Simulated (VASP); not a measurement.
# SrPrI (P4/mmm) in VASP: a series of runs

The runs below take SrPrI through relaxation of cell and atoms, single point, with PBE.

Everything below comes from runs of VASP 6.6.1. Logs are shortened: lines on timing, memory, paths and dates and some standing lists are left out, and cuts for length are marked.

### 1 The cell of the first run

The structure is tetragonal, space group P4/mmm (No. 123). Conventional cell: a = 5.244 Å, b = 5.244 Å, c = 6.225 Å, α = 90.00°, β = 90.00°, γ = 90.00°. Within 4.9 Å of Sr (site symmetry 4/mmm) lie 4 Pr at 3.71 Å and 8 I at 4.84 Å. Pr (site symmetry 4/mmm) has 2 I at 3.11 Å and 4 Sr at 3.71 Å within 4.1 Å. I (site symmetry 4/mmm) has 2 Pr at 3.11 Å within 4.1 Å.

The cell was built from a structure type or drawn by symmetry, and may not be a known phase.

### 2 Relaxation of cell and atoms, PBE

Contents of INCAR:

```
SYSTEM = SrPrI
  PREC = Accurate
  ENCUT = 500
  EDIFF = 1E-7
  ISMEAR = 0
  SIGMA = 0.1
  LREAL = .FALSE.
  LASPH = .TRUE.
  NELM = 200
  ALGO = Normal
  ISIF = 3
  LWAVE = .FALSE.
  LCHARG = .FALSE.
  GGA = PE
  IBRION = 2
  NSW = 100
  EDIFFG = -0.01
  GGA_COMPAT = .FALSE.
  NELMIN = 4
  LMAXMIX = 6
```

Contents of KPOINTS:

```
Automatic mesh
0
G
  10 10 8
  0 0 0
```

Contents of POSCAR:

```
SrPrI
1.0
    5.2442052380      0.0000000000      0.0000000000
    0.0000000000      5.2442052380      0.0000000000
    0.0000000000      0.0000000000      6.2246545121
Sr Pr I
1 1 1
Direct
    0.5000000000      0.5000000000      0.5000000000
    0.0000000000      0.0000000000      0.5000000000
    0.0000000000      0.0000000000      0.0000000000
```

Potentials or basis: VASP PAW PBE potentials, release 64 (Sr_sv, Pr_3, I), 4f in core.

Launch:

```bash
cat potpaw_PBE.64/Sr_sv/POTCAR potpaw_PBE.64/Pr_3/POTCAR potpaw_PBE.64/I/POTCAR > POTCAR
mpirun -np 1 vasp_std > vasp.out
```

OUTCAR:

```text
SYSTEM = SrPrI
   PREC = Accurate
   ENCUT = 500
   EDIFF = 1E-7
   ISMEAR = 0
   LREAL = .FALSE.
   LASPH = .TRUE.
   NELM = 200
   ISIF = 3
   GGA = PE
   IBRION = 2
   NSW = 100
   EDIFFG = -0.01
   NELMIN = 4

 ion  position               nearest neighbor table
   1  0.500  0.500  0.500-   2 3.71   2 3.71   2 3.71   2 3.71
   2  0.000  0.000  0.500-   3 3.11   3 3.11   1 3.71   1 3.71   1 3.71   1 3.71
   3  0.000  0.000  0.000-   2 3.11   2 3.11

  LATTYP: Found a simple tetragonal cell.
 ALAT       =     5.2442052380
 C/A-ratio  =     1.1869586009

  Lattice vectors:

 A1 = (   5.2442052380,   0.0000000000,   0.0000000000)
 A2 = (   0.0000000000,   5.2442052380,   0.0000000000)
 A3 = (   0.0000000000,   0.0000000000,   6.2246545121)

Analysis of symmetry for initial positions (statically):
=====================================================================
 Subroutine PRICEL returns:
 Original cell was already a primitive cell.

 Routine SETGRP: Setting up the symmetry group for a
 simple tetragonal supercell.

 Subroutine GETGRP returns: Found 16 space group operations
 (whereof 16 operations were pure point group operations)
 out of a pool of 16 trial point group operations.

The static configuration has the point symmetry D_4h.

Analysis of symmetry for dynamics (positions and initial velocities):
=====================================================================
 Subroutine PRICEL returns:
 Original cell was already a primitive cell.

 Routine SETGRP: Setting up the symmetry group for a
 simple tetragonal supercell.

 Subroutine GETGRP returns: Found 16 space group operations
 (whereof 16 operations were pure point group operations)
 out of a pool of 16 trial point group operations.

The dynamic configuration has the point symmetry D_4h.

 Subroutine INISYM returns: Found 16 space group operations
 (whereof 16 operations are pure point group operations),
 and found     1 'primitive' translations

----------------------------------------------------------------------------------------

                                     Primitive cell

  volume of cell :     171.1885

  direct lattice vectors                    reciprocal lattice vectors
     5.244205238  0.000000000  0.000000000     0.190686664  0.000000000  0.000000000
     0.000000000  5.244205238  0.000000000     0.000000000  0.190686664  0.000000000
     0.000000000  0.000000000  6.224654512     0.000000000  0.000000000  0.160651486

  length of vectors
     5.244205238  5.244205238  6.224654512     0.190686664  0.190686664  0.160651486

  position of ions in fractional coordinates (direct lattice)
     0.500000000  0.500000000  0.500000000
     0.000000000  0.000000000  0.500000000
     0.000000000  0.000000000  0.000000000

  ion indices of the primitive-cell ions
   primitive index   ion index
                 1           1
                 2           2
                 3           3

----------------------------------------------------------------------------------------

 KPOINTS: Automatic mesh

Automatic generation of k-mesh.
 Grid dimensions read from file:
 generate k-points for:   10   10    8

 Generating k-lattice:

  Cartesian coordinates                     Fractional coordinates (reciprocal lattice)
     0.019068666  0.000000000  0.000000000     0.100000000  0.000000000  0.000000000
     0.000000000  0.019068666  0.000000000     0.000000000  0.100000000  0.000000000
     0.000000000  0.000000000  0.020081436     0.000000000  0.000000000  0.125000000

  Length of vectors
     0.019068666  0.019068666  0.020081436

  Shift w.r.t. Gamma in fractional coordinates (k-lattice)
     0.000000000  0.000000000  0.000000000

 Subroutine IBZKPT returns following result:
 ===========================================

 Found    105 irreducible k-points:

 Following reciprocal coordinates:
            Coordinates               Weight
  0.000000  0.000000  0.000000      1.000000
  0.100000  0.000000  0.000000      4.000000
  0.200000  0.000000  0.000000      4.000000
  0.300000  0.000000  0.000000      4.000000
  0.400000  0.000000  0.000000      4.000000
  0.500000  0.000000  0.000000      2.000000
[... 16 lines left out ...]
  0.100000  0.000000  0.125000      8.000000
  0.200000  0.000000  0.125000      8.000000
 [... further k-points ...]
   k-points           NKPTS =    105   k-points in BZ     NKDIM =    105   number of bands    NBANDS=     18
   number of dos      NEDOS =    301   number of ions     NIONS =      3
   total plane-waves  NPLWV =  76800
   dimension x,y,z NGX =    40 NGY =   40 NGZ =   48
   dimension x,y,z NGXF=    80 NGYF=   80 NGZF=   96
   ions per type =               1   1   1
   NGX,Y,Z   is equivalent  to a cutoff of  12.68, 12.68, 12.82 a.u.
   NGXF,Y,Z  is equivalent  to a cutoff of  25.36, 25.36, 25.64 a.u.
 SYSTEM =  SrPrI
   PREC   = accura    normal or accurate (medium, high low for compatibility)
   ISTART =      0    job   : 0-new  1-cont  2-samecut
   ICHARG =      2    charge: 1-file 2-atom 10-const
   ISPIN  =      1    spin polarized calculation?
   LNONCOLLINEAR =      F non collinear calculations
   LSORBIT =      F    spin-orbit coupling
   LASPH  =      T    aspherical Exc in radial PAW
   ENCUT  =  500.0 eV  36.75 Ry    6.06 a.u.   9.56  9.56 11.35*2*pi/ulx,y,z
   NELM   =    200;   NELMIN=  4; NELMDL= -5     # of ELM steps
   EDIFF  = 0.1E-06   stopping-criterion for ELM
   LREAL  =      F    real-space projection
   EDIFFG = -.1E-01   stopping-criterion for IOM
   NSW    =    100    number of steps for IOM
   IBRION =      2    ionic relax: 0-MD 1-quasi-New 2-CG
   NFREE  =      1    steps in history (QN), initial steepest desc. (CG)
   ISIF   =      3    stress and relaxation
   ISYM   =      2    0-nonsym 1-usesym 2-fastsym
   POTIM  = 0.5000    time-step for ionic-motion
   TEBEG  =    0.0;   TEEND  =   0.0 temperature during run
   PSTRESS=    0.0 pullay stress
   NELECT =      28.0000    total number of electrons
   NUPDOWN=      -1.0000    fix difference up-down
   EMIN   =  10.00;   EMAX   =-10.00  energy-range for DOS
   EFERMI =   0.00;   METHOD = LEGACY
   ISMEAR =     0;   SIGMA  =   0.10  broadening in eV -4-tet -1-fermi 0-gaus
   EFERMI_NEDOS =   21; number of points for ismear=-14 and -15
   IALGO  =     38    algorithm
   IMIX   =      4    mixing-type and parameters
     AMIX     =   0.40;   BMIX     =  1.00
     AMIX_MAG =   1.60;   BMIX_MAG =  1.00
  volume/ion in A,a.u.               =      57.06       385.08
  Fermi-wavevector in a.u.,A,eV,Ry     =   0.895301  1.691874 10.905950  0.801565
  Thomas-Fermi vector in A             =   2.017616
   LORBIT       =      0    0 simple, 1 ext, 2 COOP (PROOUT), +10 PAW based schemes
   GGA     = PE    functional components
   LHFCALC =     F    Hartree Fock is set to
   AEXX    =    0.0000 exact exchange contribution
   IVDW    =     0    specifies the selected vdW correction
   LEPSILON=     F    determine dielectric tensor
   LRPA    =     F    only Hartree local field effects (RPA)
 conjugate gradient relaxation of ions
 non-spin polarized calculation
 Gauss-broadening in eV      SIGMA  =   0.10
  energy-cutoff  :      500.00
  volume of cell :      171.19
 maximum number of plane-waves:      4403
 NGX is ok and might be reduce to    40
   NGX = 19   NGY = 19   NGZ = 23

--------------------------------------- Ionic step        1  -------------------------------------------

 number of electron      27.9999999 magnetization

 Free energy of the ion-electron system (eV)
  ---------------------------------------------------
  ext. energy  EPLUGINS =         0.00000000
  ---------------------------------------------------
  free energy    TOTEN  =        -8.19790781 eV

  energy without entropy =       -8.17584858  energy(sigma->0) =       -8.18687819

------------------------ aborting loop because EDIFF is reached ----------------------------------------

  FORCE on cell =-STRESS in cart. coord.  units (eV):
  Direction    XX          YY          ZZ          XY          YZ          ZX
  --------------------------------------------------------------------------------------
  -------------------------------------------------------------------------------------
  Total       -0.2050413     -0.2050413     -0.1002778      0.0000000      0.0000000     -0.0000000
  in kB       -1.9190105     -1.9190105     -0.9385137      0.0000000      0.0000000     -0.0000000
  external PRESSURE =      -1.5921783 kB  Pullay stress =       0.0000000 kB

 VOLUME and BASIS-vectors are now :
 -----------------------------------------------------------------------------
  energy-cutoff  :      500.00
  volume of cell :      171.19
      direct lattice vectors                 reciprocal lattice vectors
     5.244205238  0.000000000  0.000000000     0.190686664  0.000000000  0.000000000
     0.000000000  5.244205238  0.000000000     0.000000000  0.190686664  0.000000000
     0.000000000  0.000000000  6.224654512     0.000000000  0.000000000  0.160651486
[... 112 lines left out ...]
 POSITION                                       TOTAL-FORCE (eV/Angst)
 -----------------------------------------------------------------------------------
      2.59715      2.59715      3.10894         0.000000     -0.000000      0.000000
      0.00000      0.00000      3.10894         0.000000      0.000000      0.000000
      0.00000      0.00000     -0.00000         0.000000      0.000000      0.000000
 -----------------------------------------------------------------------------------
    total drift:                                0.000000      0.000000     -0.000000

  FREE ENERGIE OF THE ION-ELECTRON SYSTEM (eV)
  ---------------------------------------------------
  free  energy   TOTEN  =        -8.1999303321 eV

  energy  without entropy=       -8.1790126549  energy(sigma->0) =       -8.18947149

--------------------------------------- Ionic step        5  -------------------------------------------

 number of electron      27.9999999 magnetization

 Free energy of the ion-electron system (eV)
  ---------------------------------------------------
  ext. energy  EPLUGINS =         0.00000000
  ---------------------------------------------------
  free energy    TOTEN  =        -8.19994616 eV

  energy without entropy =       -8.17898482  energy(sigma->0) =       -8.18946549

 E-fermi :   2.0464     XC(G=0):  -7.1240

 val. band max:        2.0375631354   @ k =   0.4000   0.1000   0.0000
 cond. band min:       2.0570972249   @ k =   0.3000   0.3000   0.1250
 fundamental gap:      0.0195340894
 Fermi energy:         2.0463789735

 k-point     1 :       0.0000    0.0000    0.0000
  band No.  band energies     occupation
      1     -35.2875      2.00000
      2     -34.6600      2.00000
      3     -17.4299      2.00000
      4     -17.2465      2.00000
      5     -17.2465      2.00000
      6     -16.7667      2.00000
[... 10 lines left out ...]
     17       2.5289      0.00000
     18       3.2123      0.00000
[... 463 lines left out ...]
 k-point    24 :       0.2000    0.0000    0.1250
  band No.  band energies     occupation
      1     -35.2866      2.00000
      2     -34.6608      2.00000
      3     -17.4356      2.00000
      4     -17.2304      2.00000
      5     -17.2249      2.00000
      6     -16.7682      2.00000
[... 10 lines left out ...]
     17       2.7628      0.00000
     18       3.4032      0.00000

 [... further k-points ...]

------------------------ aborting loop because EDIFF is reached ----------------------------------------

  FORCE on cell =-STRESS in cart. coord.  units (eV):
  Direction    XX          YY          ZZ          XY          YZ          ZX
  --------------------------------------------------------------------------------------
  -------------------------------------------------------------------------------------
  Total       -0.0061491     -0.0061491     -0.0089492      0.0000000      0.0000000      0.0000000
  in kB       -0.0587074     -0.0587074     -0.0854413      0.0000000      0.0000000      0.0000000
  external PRESSURE =      -0.0676187 kB  Pullay stress =       0.0000000 kB

 VOLUME and BASIS-vectors are now :
 -----------------------------------------------------------------------------
  energy-cutoff  :      500.00
  volume of cell :      167.81
      direct lattice vectors                 reciprocal lattice vectors
     5.196481858 -0.000000000 -0.000000000     0.192437889  0.000000000  0.000000000
     0.000000000  5.196481858 -0.000000000    -0.000000000  0.192437889 -0.000000000
     0.000000000  0.000000000  6.214557837     0.000000000  0.000000000  0.160912494

 POSITION                                       TOTAL-FORCE (eV/Angst)
 -----------------------------------------------------------------------------------
      2.59824      2.59824      3.10728         0.000000     -0.000000      0.000000
      0.00000      0.00000      3.10728         0.000000      0.000000      0.000000
      0.00000      0.00000      6.21456         0.000000      0.000000      0.000000
 -----------------------------------------------------------------------------------
    total drift:                                0.000000      0.000000     -0.000000

  FREE ENERGIE OF THE ION-ELECTRON SYSTEM (eV)
  ---------------------------------------------------
  free  energy   TOTEN  =        -8.1999461608 eV

  energy  without entropy=       -8.1789848180  energy(sigma->0) =       -8.18946549

 reached required accuracy - stopping structural energy minimisation
```

Run time: 6.7 min. Hardware: 1 thread of Intel Xeon 6975P-C (Granite Rapids), shared host; peak memory 0.59 GiB.

Results:

```yaml
Free_energy: -8.1999 eV
Relaxed_volume: 55.94 Å³/atom
Relaxed_cell: a = 5.196 Å, b = 5.196 Å, c = 6.215 Å, α = 90.00°, β = 90.00°, γ = 90.00°
Space_group_after_relaxing_to_0.1_Å: P4/mmm (No. 123)
Energy_gained_by_relaxing: 0.7 meV/atom
Ionic_steps: 5
Pressure_after_relaxing: 0.0 GPa
Band_gap_on_the_k_mesh: zero (bands 14 and 15 overlap by 0.45 eV)
```

Step by step:
| step | energy change (eV) | largest force (eV/Å) | pressure (GPa) | volume (Å³) |
| --- | --- | --- | --- | --- |
| 1 | 0.0000 | 0.0000 | -0.16 | 171.19 |
| 2 | -0.0012 | 0.0000 | -0.08 | 169.79 |
| 3 | -0.0018 | 0.0000 | 0.02 | 168.01 |
| 4 | -0.0020 | 0.0000 | -0.01 | 167.76 |
| 5 | -0.0020 | 0.0000 | -0.01 | 167.81 |

Final structure:
```cif
data_structure
_symmetry_space_group_name_H-M 'P 1'
_symmetry_Int_Tables_number 1
_cell_length_a 5.1965
_cell_length_b 5.1965
_cell_length_c 6.2146
_cell_angle_alpha 90.000
_cell_angle_beta 90.000
_cell_angle_gamma 90.000
_cell_volume 167.81
loop_
_atom_site_label
_atom_site_type_symbol
_atom_site_fract_x
_atom_site_fract_y
_atom_site_fract_z
_atom_site_occupancy
Sr1 Sr 0.50000 0.50000 0.50000 1
Pr1 Pr 0.00000 0.00000 0.50000 1
I1 I 0.00000 0.00000 0.00000 1
```

Caveat: spin-orbit coupling is left out, which moves the levels of the heavy elements; the 4f electrons are frozen in the core, so they carry no moment and show no levels; the run has no spin polarisation. Spin polarisation is off, so any magnetic state and its effect on volume and gap are missing.

### 3 Single point, PBE

This run uses another cell than the first one, of 42.56 Å³/atom.

Contents of INCAR:

```
SYSTEM = SrPrI
PREC = Accurate ; ENCUT = 500
EDIFF = 1E-6 ; ISMEAR = 0
SIGMA = 0.1 ; LREAL = .False.
LASPH = .True. ; NELM = 200
ALGO = Normal ; ISIF = 2
LWAVE = .False. ; LCHARG = .True.
GGA = PE ; LELF = .True.
LVHAR = .True. ; NBANDS = 21
GGA_COMPAT = .False. ; LMAXMIX = 6
```

Contents of KPOINTS:

```
regular mesh
0
Gamma
  4 4 4
  0 0 0
```

Contents of POSCAR:

```
SrPrI
1.0
    4.6926676000      0.0000000000      0.0000000000
    0.0000000000      4.6926676000      0.0000000000
    0.0000000000      0.0000000000      5.7984744900
Sr Pr I
1 1 1
Direct
    0.5000000000      0.5000000000      0.5000000000
    0.0000000000      0.0000000000      0.5000000000
    0.0000000000      0.0000000000      0.0000000000
```

Potentials or basis: VASP PAW PBE potentials, release 64 (Sr_sv, Pr_3, I), 4f in core.

Launch:

```bash
cat potpaw_PBE.64/Sr_sv/POTCAR potpaw_PBE.64/Pr_3/POTCAR potpaw_PBE.64/I/POTCAR > POTCAR
mpirun -np 1 vasp_std > vasp.out
```

Run time: 43 s. Hardware: 1 thread of Intel Xeon Platinum 8488C (Sapphire Rapids), shared host; peak memory 0.24 GiB.

The run converged. Its results:

```
Free energy            : -7.6500 eV
Pressure               : 5.3 GPa
Band gap on the k mesh : zero (bands 14 and 15 overlap by 1.14 eV)
```

Stress tensor (GPa, compression positive):
```
3.62 0.00 0.00
0.00 3.62 0.00
0.00 0.00 8.68
```

Levels at points of the mesh, in eV from the Fermi level:
| k point | band 10 | band 11 | band 12 | band 13 | band 14 | band 15 | band 16 | band 17 | band 18 | band 19 |
| --- | --- | --- | --- | --- | --- | --- | --- | --- | --- | --- |
| (0.00, 0.00, 0.00) | -3.64 | -3.49 | -3.49 | -2.44 | -1.51 | -0.15 | 0.49 | 0.49 | 1.26 | 2.65 |
| (0.50, 0.00, 0.00) | -4.55 | -3.54 | -3.39 | -0.53 | -0.19 | 0.68 | 1.08 | 1.43 | 2.27 | 2.36 |
| (0.50, 0.50, 0.00) | -4.26 | -4.26 | -3.38 | -0.74 | -0.69 | -0.69 | 0.44 | 1.52 | 2.81 | 2.92 |
| (0.00, 0.00, 0.50) | -5.69 | -3.86 | -3.86 | -2.13 | -1.43 | -0.13 | 1.00 | 2.05 | 2.05 | 3.15 |
| (0.50, 0.00, 0.50) | -5.53 | -4.75 | -3.72 | -0.32 | -0.13 | 1.24 | 1.54 | 2.02 | 2.67 | 2.73 |
| (0.50, 0.50, 0.50) | -5.44 | -4.66 | -4.66 | -0.46 | 0.45 | 1.26 | 1.26 | 1.79 | 1.79 | 2.00 |

Caveat: the cell stands under pressure; spin-orbit coupling is left out, which moves the levels of the heavy elements; the 4f electrons are frozen in the core, so they carry no moment and show no levels; the run has no spin polarisation.

[end of part 1 of 2]
